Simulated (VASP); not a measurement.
# BiIr (Fm-3m) in VASP: further runs

Runs on BiIr. Level: PBEsol. Tasks: single point.

Everything below comes from runs of VASP 6.6.1. Logs are shortened: lines on timing, memory, paths and dates and some standing lists are left out, and cuts for length are marked.

## (1) The cell of the first run

It takes space group Fm-3m (No. 225, cubic). Conventional cell: a = 5.466 Å, b = 5.466 Å, c = 5.466 Å, α = 90.00°, β = 90.00°, γ = 90.00°. Within 3.6 Å of Ir (site symmetry m-3m) lie 6 Bi at 2.73 Å. Within 3.6 Å of Bi (site symmetry m-3m) lie 6 Ir at 2.73 Å.

## (2) Single point, PBEsol (20.41 Å³/atom)

File INCAR:

```
SYSTEM = BiIr
ALGO = Normal
EDIFF = 1E-7
ENCUT = 520
GGA = PS
ISIF = 2
ISMEAR = 0
LASPH = .TRUE.
LCHARG = .FALSE.
LREAL = .FALSE.
LWAVE = .FALSE.
NBANDS = 19
NELM = 100
PREC = Accurate
SIGMA = 0.05
```

File KPOINTS:

```
k-points
0
G
  10 10 10
  0 0 0
```

File POSCAR:

```
BiIr
1.0
    0.0000000000      2.7328153868      2.7328153868
    2.7328153868      0.0000000000      2.7328153868
    2.7328153868      2.7328153868      0.0000000000
Ir Bi
1 1
Direct
    0.5000000000      0.5000000000      0.5000000000
    0.0000000000      0.0000000000      0.0000000000
```

Potentials or basis: VASP PAW PBE potentials, release 64 (Ir, Bi_d).

Started as:

```sh
$ cat potpaw_PBE.64/Ir/POTCAR potpaw_PBE.64/Bi_d/POTCAR > POTCAR
$ mpirun -np 1 vasp_std > vasp.out
```

OUTCAR:

```text
SYSTEM = BiIr
   EDIFF = 1E-7
   ENCUT = 520
   GGA = PS
   ISIF = 2
   ISMEAR = 0
   LASPH = .TRUE.
   LREAL = .FALSE.
   NELM = 100
   PREC = Accurate

 ion  position               nearest neighbor table
   1  0.500  0.500  0.500-   2 2.73   2 2.73   2 2.73   2 2.73   2 2.73   2 2.73
   2  0.000  0.000  0.000-   1 2.73   1 2.73   1 2.73   1 2.73   1 2.73   1 2.73

  LATTYP: Found a face centered cubic cell.
 ALAT       =     5.4656307736

  Lattice vectors:

 A1 = (   0.0000000000,   2.7328153868,   2.7328153868)
 A2 = (   2.7328153868,   0.0000000000,   2.7328153868)
 A3 = (   2.7328153868,   2.7328153868,   0.0000000000)

Analysis of symmetry for initial positions (statically):
=====================================================================
 Subroutine PRICEL returns:
 Original cell was already a primitive cell.

 Routine SETGRP: Setting up the symmetry group for a
 face centered cubic supercell.

 Subroutine GETGRP returns: Found 48 space group operations
 (whereof 48 operations were pure point group operations)
 out of a pool of 48 trial point group operations.

The static configuration has the point symmetry O_h .

Analysis of symmetry for dynamics (positions and initial velocities):
=====================================================================
 Subroutine PRICEL returns:
 Original cell was already a primitive cell.

 Routine SETGRP: Setting up the symmetry group for a
 face centered cubic supercell.

 Subroutine GETGRP returns: Found 48 space group operations
 (whereof 48 operations were pure point group operations)
 out of a pool of 48 trial point group operations.

The dynamic configuration has the point symmetry O_h .

 Subroutine INISYM returns: Found 48 space group operations
 (whereof 48 operations are pure point group operations),
 and found     1 'primitive' translations

----------------------------------------------------------------------------------------

                                     Primitive cell

  volume of cell :      40.8189

  direct lattice vectors                    reciprocal lattice vectors
     0.000000000  2.732815387  2.732815387    -0.182961499  0.182961499  0.182961499
     2.732815387  0.000000000  2.732815387     0.182961499 -0.182961499  0.182961499
     2.732815387  2.732815387  0.000000000     0.182961499  0.182961499 -0.182961499

  length of vectors
     3.864784583  3.864784583  3.864784583     0.316898612  0.316898612  0.316898612

  position of ions in fractional coordinates (direct lattice)
     0.500000000  0.500000000  0.500000000
     0.000000000  0.000000000  0.000000000

  ion indices of the primitive-cell ions
   primitive index   ion index
                 1           1
                 2           2

----------------------------------------------------------------------------------------

 KPOINTS: k-points

Automatic generation of k-mesh.
 Grid dimensions read from file:
 generate k-points for:   10   10   10

 Generating k-lattice:

  Cartesian coordinates                     Fractional coordinates (reciprocal lattice)
    -0.018296150  0.018296150  0.018296150     0.100000000  0.000000000  0.000000000
     0.018296150 -0.018296150  0.018296150     0.000000000  0.100000000  0.000000000
     0.018296150  0.018296150 -0.018296150     0.000000000  0.000000000  0.100000000

  Length of vectors
     0.031689861  0.031689861  0.031689861

  Shift w.r.t. Gamma in fractional coordinates (k-lattice)
     0.000000000  0.000000000  0.000000000

 Subroutine IBZKPT returns following result:
 ===========================================

 Found     47 irreducible k-points:

 Following reciprocal coordinates:
            Coordinates               Weight
  0.000000  0.000000  0.000000      1.000000
  0.100000  0.000000  0.000000      8.000000
  0.200000  0.000000  0.000000      8.000000
  0.300000  0.000000  0.000000      8.000000
  0.400000  0.000000  0.000000      8.000000
  0.500000  0.000000  0.000000      4.000000
[... 16 lines left out ...]
  0.300000  0.300000  0.000000      6.000000
  0.400000  0.300000  0.000000     24.000000
 [... further k-points ...]
   k-points           NKPTS =     47   k-points in BZ     NKDIM =     47   number of bands    NBANDS=     19
   number of dos      NEDOS =    301   number of ions     NIONS =      2
   total plane-waves  NPLWV =  27000
   dimension x,y,z NGX =    30 NGY =   30 NGZ =   30
   dimension x,y,z NGXF=    60 NGYF=   60 NGZF=   60
   ions per type =               1   1
   NGX,Y,Z   is equivalent  to a cutoff of  12.90, 12.90, 12.90 a.u.
   NGXF,Y,Z  is equivalent  to a cutoff of  25.81, 25.81, 25.81 a.u.
 SYSTEM =  BiIr
   PREC   = accura    normal or accurate (medium, high low for compatibility)
   ISTART =      0    job   : 0-new  1-cont  2-samecut
   ICHARG =      2    charge: 1-file 2-atom 10-const
   ISPIN  =      1    spin polarized calculation?
   LNONCOLLINEAR =      F non collinear calculations
   LSORBIT =      F    spin-orbit coupling
   LASPH  =      T    aspherical Exc in radial PAW
   ENCUT  =  520.0 eV  38.22 Ry    6.18 a.u.   7.19  7.19  7.19*2*pi/ulx,y,z
   NELM   =    100;   NELMIN=  2; NELMDL= -5     # of ELM steps
   EDIFF  = 0.1E-06   stopping-criterion for ELM
   LREAL  =      F    real-space projection
   EDIFFG = 0.1E-05   stopping-criterion for IOM
   NSW    =      0    number of steps for IOM
   IBRION =     -1    ionic relax: 0-MD 1-quasi-New 2-CG
   NFREE  =      0    steps in history (QN), initial steepest desc. (CG)
   ISIF   =      2    stress and relaxation
   ISYM   =      2    0-nonsym 1-usesym 2-fastsym
   POTIM  = 0.5000    time-step for ionic-motion
   TEBEG  =    0.0;   TEEND  =   0.0 temperature during run
   PSTRESS=    0.0 pullay stress
   NELECT =      24.0000    total number of electrons
   NUPDOWN=      -1.0000    fix difference up-down
   EMIN   =  10.00;   EMAX   =-10.00  energy-range for DOS
   EFERMI =   0.00;   METHOD = LEGACY
   ISMEAR =     0;   SIGMA  =   0.05  broadening in eV -4-tet -1-fermi 0-gaus
   EFERMI_NEDOS =   21; number of points for ismear=-14 and -15
   IALGO  =     38    algorithm
   IMIX   =      4    mixing-type and parameters
     AMIX     =   0.40;   BMIX     =  1.00
     AMIX_MAG =   1.60;   BMIX_MAG =  1.00
  volume/ion in A,a.u.               =      20.41       137.73
  Fermi-wavevector in a.u.,A,eV,Ry     =   1.371487  2.591734 25.592231  1.880976
  Thomas-Fermi vector in A             =   2.497179
   LORBIT       =      0    0 simple, 1 ext, 2 COOP (PROOUT), +10 PAW based schemes
   GGA     = PS    functional components
   LHFCALC =     F    Hartree Fock is set to
   AEXX    =    0.0000 exact exchange contribution
   IVDW    =     0    specifies the selected vdW correction
   LEPSILON=     F    determine dielectric tensor
   LRPA    =     F    only Hartree local field effects (RPA)
 non-spin polarized calculation
 Gauss-broadening in eV      SIGMA  =   0.05
  energy-cutoff  :      520.00
  volume of cell :       40.82
 maximum number of plane-waves:      1113
 NGX is ok and might be reduce to    30

 number of electron      23.9999996 magnetization

 Free energy of the ion-electron system (eV)
  ---------------------------------------------------
  ext. energy  EPLUGINS =         0.00000000
  ---------------------------------------------------
  free energy    TOTEN  =       -12.99238794 eV

  energy without entropy =      -12.99048047  energy(sigma->0) =      -12.99143420

 E-fermi :   9.1548     XC(G=0): -12.1636

 val. band max:        9.1473480637   @ k =   0.4000   0.3000   0.1000
 cond. band min:       9.1749841807   @ k =   0.5000   0.4000   0.0000
 fundamental gap:      0.0276361169
 Fermi energy:         9.1547919277

 k-point     1 :       0.0000    0.0000    0.0000
  band No.  band energies     occupation
      1     -13.6391      2.00000
      2     -13.6391      2.00000
      3     -13.5555      2.00000
      4     -13.5555      2.00000
      5     -13.5555      2.00000
      6      -4.4484      2.00000
[... 11 lines left out ...]
     18      20.1578      0.00000
     19      20.1578      0.00000

 k-point     2 :       0.1000    0.0000    0.0000
  band No.  band energies     occupation
      1     -13.6338      2.00000
      2     -13.6338      2.00000
      3     -13.5535      2.00000
      4     -13.5508      2.00000
      5     -13.5508      2.00000
      6      -4.2942      2.00000
[... 11 lines left out ...]
     18      19.6812      0.00000
     19      19.6812      0.00000

 k-point     3 :       0.2000    0.0000    0.0000
  band No.  band energies     occupation
      1     -13.6206      2.00000
      2     -13.6206      2.00000
      3     -13.5484      2.00000
      4     -13.5375      2.00000
      5     -13.5375      2.00000
      6      -3.8441      2.00000
[... 11 lines left out ...]
     18      18.6712      0.00000
     19      18.6712      0.00000

 k-point     4 :       0.3000    0.0000    0.0000
  band No.  band energies     occupation
      1     -13.6059      2.00000
      2     -13.6059      2.00000
      3     -13.5421      2.00000
      4     -13.5191      2.00000
      5     -13.5191      2.00000
      6      -3.1488      2.00000
[... 11 lines left out ...]
     18      18.7499      0.00000
     19      19.8576      0.00000

 k-point     5 :       0.4000    0.0000    0.0000
  band No.  band energies     occupation
      1     -13.5952      2.00000
      2     -13.5952      2.00000
      3     -13.5371      2.00000
      4     -13.5030      2.00000
      5     -13.5030      2.00000
      6      -2.3628      2.00000
[... 11 lines left out ...]
     18      18.9606      0.00000
     19      22.2112      0.00000

 k-point     6 :       0.5000    0.0000    0.0000
  band No.  band energies     occupation
      1     -13.5913      2.00000
      2     -13.5913      2.00000
      3     -13.5352      2.00000
      4     -13.4965      2.00000
      5     -13.4965      2.00000
      6      -1.9438      2.00000
[... 11 lines left out ...]
     18      19.0213      0.00000
     19      24.1644      0.00000

 k-point     7 :       0.1000    0.1000    0.0000
  band No.  band energies     occupation
      1     -13.6356      2.00000
      2     -13.6295      2.00000
      3     -13.5588      2.00000
      4     -13.5464      2.00000
      5     -13.5464      2.00000
      6      -4.2453      2.00000
[... 11 lines left out ...]
     18      19.8428      0.00000
     19      19.8428      0.00000

 k-point     8 :       0.2000    0.1000    0.0000
  band No.  band energies     occupation
      1     -13.6278      2.00000
      2     -13.6186      2.00000
      3     -13.5581      2.00000
      4     -13.5357      2.00000
      5     -13.5340      2.00000
      6      -3.9020      2.00000
[... 256 lines left out ...]
 k-point    20 :      -0.4000    0.2000    0.0000
  band No.  band energies     occupation
      1     -13.6141      2.00000
      2     -13.5836      2.00000
      3     -13.5277      2.00000
      4     -13.5076      2.00000
      5     -13.4947      2.00000
      6      -1.9535      2.00000
[... 11 lines left out ...]
     18      20.8639      0.00000
     19      22.5734      0.00000

 k-point    21 :      -0.3000    0.2000    0.0000
  band No.  band energies     occupation
      1     -13.6172      2.00000
      2     -13.5827      2.00000
      3     -13.5290      2.00000
      4     -13.5093      2.00000
      5     -13.5078      2.00000
      6      -2.3559      2.00000
[... 11 lines left out ...]
     18      19.9561      0.00000
     19      21.9207      0.00000

 k-point    22 :      -0.2000    0.2000    0.0000
  band No.  band energies     occupation
      1     -13.6197      2.00000
      2     -13.5912      2.00000
      3     -13.5398      2.00000
      4     -13.5228      2.00000
      5     -13.5119      2.00000
      6      -2.9776      2.00000
[... 11 lines left out ...]
     18      19.1563      0.00000
     19      21.6563      0.00000

 k-point    23 :       0.3000    0.3000    0.0000
  band No.  band energies     occupation
      1     -13.6209      2.00000
      2     -13.6147      2.00000
      3     -13.5781      2.00000
      4     -13.4968      2.00000
      5     -13.4968      2.00000
      6      -2.9709      2.00000
[... 11 lines left out ...]
     18      20.9511      0.00000
     19      22.6258      0.00000

 k-point    24 :       0.4000    0.3000    0.0000
  band No.  band energies     occupation
      1     -13.6281      2.00000
      2     -13.6067      2.00000
      3     -13.5770      2.00000
      4     -13.4878      2.00000
      5     -13.4858      2.00000
      6      -2.5784      2.00000
[... 11 lines left out ...]
     18      21.2176      0.00000
     19      23.3216      0.00000

 [... further k-points ...]

------------------------ aborting loop because EDIFF is reached ----------------------------------------

  FORCE on cell =-STRESS in cart. coord.  units (eV):
  Direction    XX          YY          ZZ          XY          YZ          ZX
  --------------------------------------------------------------------------------------
  -------------------------------------------------------------------------------------
  Total        1.6342960      1.6342960      1.6342960     -0.0000000      0.0000000     -0.0000000
  in kB       64.1476023     64.1476023     64.1476023     -0.0000000      0.0000000     -0.0000000
  external PRESSURE =      64.1476023 kB  Pullay stress =       0.0000000 kB

 VOLUME and BASIS-vectors are now :
 -----------------------------------------------------------------------------
  energy-cutoff  :      520.00
  volume of cell :       40.82
      direct lattice vectors                 reciprocal lattice vectors
     0.000000000  2.732815387  2.732815387    -0.182961499  0.182961499  0.182961499
     2.732815387  0.000000000  2.732815387     0.182961499 -0.182961499  0.182961499
     2.732815387  2.732815387  0.000000000     0.182961499  0.182961499 -0.182961499

 POSITION                                       TOTAL-FORCE (eV/Angst)
 -----------------------------------------------------------------------------------
      2.73282      2.73282      2.73282         0.000000      0.000000     -0.000000
      0.00000      0.00000      0.00000        -0.000000     -0.000000      0.000000
 -----------------------------------------------------------------------------------
    total drift:                               -0.000000      0.000000      0.000000

  FREE ENERGIE OF THE ION-ELECTRON SYSTEM (eV)
  ---------------------------------------------------
  free  energy   TOTEN  =       -12.9923879374 eV

  energy  without entropy=      -12.9904804661  energy(sigma->0) =      -12.99143420
```

Wall time 18 s (1 thread of Intel Xeon 6975P-C (Granite Rapids), shared host); peak memory 0.19 GiB.

Results:

```
Free energy            : -12.9924 eV
Pressure               : 6.4 GPa
Band gap on the k mesh : zero (bands 12 and 13 overlap by 3.02 eV)
```

Caveat: the cell stands under pressure; the PAW data sets were made with another functional, which shifts forces and pressure a little; spin-orbit coupling is left out, which moves the levels of the heavy elements.

## (3) Single point, PBEsol (20.83 Å³/atom)

This run uses another cell than the first one, of 20.83 Å³/atom.

File INCAR:

```
ALGO     = Normal         # electronic algorithm
EDIFF    = 1E-7           # SCF threshold, eV
ENCUT    = 520            # plane-wave cutoff, eV
GGA      = PS             # functional
ISIF     = 2              # what is computed and relaxed
ISMEAR   = 0              # smearing method
LASPH    = True           # aspherical terms in the spheres
LCHARG   = True           # write CHGCAR
LELF     = True           # ELF
LREAL    = False          # projectors in reciprocal space
LVHAR    = True         
LWAVE    = False          # write WAVECAR
NBANDS   = 19             # bands
NELM     = 60             # most SCF steps
PREC     = Accurate       # precision mode
SIGMA    = 0.05           # smearing width, eV
```

File KPOINTS:

```
k-points
0
Gamma
  10 10 10
```

File POSCAR:

```
BiIr
1.0
    0.0000000000      2.7516629850      2.7516629850
    2.7516629850      0.0000000000      2.7516629850
    2.7516629850      2.7516629850      0.0000000000
Ir Bi
1 1
Direct
    0.5000000000      0.5000000000      0.5000000000
    0.0000000000      0.0000000000      0.0000000000
```

Potentials or basis: VASP PAW PBE potentials, release 64 (Ir, Bi_d).

Started as:

```sh
$ cat potpaw_PBE.64/Ir/POTCAR potpaw_PBE.64/Bi_d/POTCAR > POTCAR
$ mpirun -np 1 vasp_std > vasp.out
```

It took 19 s on 1 thread of Intel Xeon 6975P-C (Granite Rapids), shared host; peak memory 0.19 GiB.

The run converged. Its results:

| Quantity | Value |
| --- | --- |
| Free energy | -13.0180 eV |
| Pressure | 3.1 GPa |
| Band gap on the k mesh | zero (bands 12 and 13 overlap by 2.93 eV) |

Levels at points of the mesh, in eV from the Fermi level:
```csv
k point,band 9,band 10,band 11,band 12,band 13,band 14,band 15,band 16
"(0.00, 0.00, 0.00)",-2.13,-1.81,-1.81,2.02,2.02,2.02,4.26,7.44
"(0.50, 0.00, 0.00)",-4.01,-1.36,-1.36,-0.98,4.34,6.19,6.19,6.77
"(0.50, 0.50, 0.00)",-1.39,-1.06,-1.06,-0.91,-0.91,-0.32,1.74,8.69
```

Caveat: the cell stands under pressure; the PAW data sets were made with another functional, which shifts forces and pressure a little; spin-orbit coupling is left out, which moves the levels of the heavy elements.

## (4) Single point, PBEsol

This run uses another cell than the first one, of 21.56 Å³/atom.

File INCAR:

```
SYSTEM = BiIr
PREC     = Accurate       ! precision mode
ENCUT    = 520            ! plane-wave cutoff, eV
EDIFF    = 1E-6           ! SCF threshold, eV
ISMEAR   = 0              ! smearing method
SIGMA    = 0.05           ! smearing width, eV
LREAL    = .False.        ! projectors in reciprocal space
LASPH    = .True.         ! aspherical terms in the spheres
NELM     = 100            ! most SCF steps
ALGO     = Normal         ! electronic algorithm
ISIF     = 2              ! what is computed and relaxed
LWAVE    = .False.        ! write WAVECAR
LCHARG   = .True.         ! write CHGCAR
GGA      = PS             ! functional
LELF     = .True.         ! ELF
LVHAR    = .True.       
NBANDS   = 19             ! bands
```

File KPOINTS:

```
Automatic mesh
0
Gamma
  10 10 10
  0 0 0
```

File POSCAR:

```
BiIr
1.0
    0.0000000000      2.7832331309      2.7832331309
    2.7832331309      0.0000000000      2.7832331309
    2.7832331309      2.7832331309      0.0000000000
Ir Bi
1 1
Direct
    0.5000000000      0.5000000000      0.5000000000
    0.0000000000      0.0000000000      0.0000000000
```

Started as:

```sh
$ cat potpaw_PBE.64/Ir/POTCAR potpaw_PBE.64/Bi_d/POTCAR > POTCAR
$ mpirun -np 1 vasp_std > vasp.out
```

It took 16 s on 1 thread of Intel Xeon 6975P-C (Granite Rapids), shared host; peak memory 0.19 GiB.

It converged, with:

* Free energy: -13.0245 eV
* Pressure: -1.7 GPa
* Band gap on the k mesh: zero (bands 12 and 13 overlap by 2.79 eV)

Levels at points of the mesh, in eV from the Fermi level:
| k point | band 8 | band 9 | band 10 | band 11 | band 12 | band 13 | band 14 | band 15 | band 16 | band 17 |
| --- | --- | --- | --- | --- | --- | --- | --- | --- | --- | --- |
| (0.00, 0.00, 0.00) | -2.01 | -2.01 | -1.73 | -1.73 | 1.94 | 1.94 | 1.94 | 3.88 | 7.54 | 10.75 |
| (0.50, 0.00, 0.00) | -3.82 | -3.82 | -1.27 | -1.27 | -0.92 | 4.28 | 5.93 | 5.93 | 6.66 | 6.66 |
| (0.50, 0.50, 0.00) | -2.86 | -1.33 | -1.00 | -1.00 | -0.85 | -0.85 | -0.34 | 1.54 | 8.52 | 13.08 |

Caveat: the PAW data sets were made with another functional, which shifts forces and pressure a little; spin-orbit coupling is left out, which moves the levels of the heavy elements.

[end of part 1 of 2]

The gap in the log of VASP goes by the Fermi energy; the results here count the filled bands.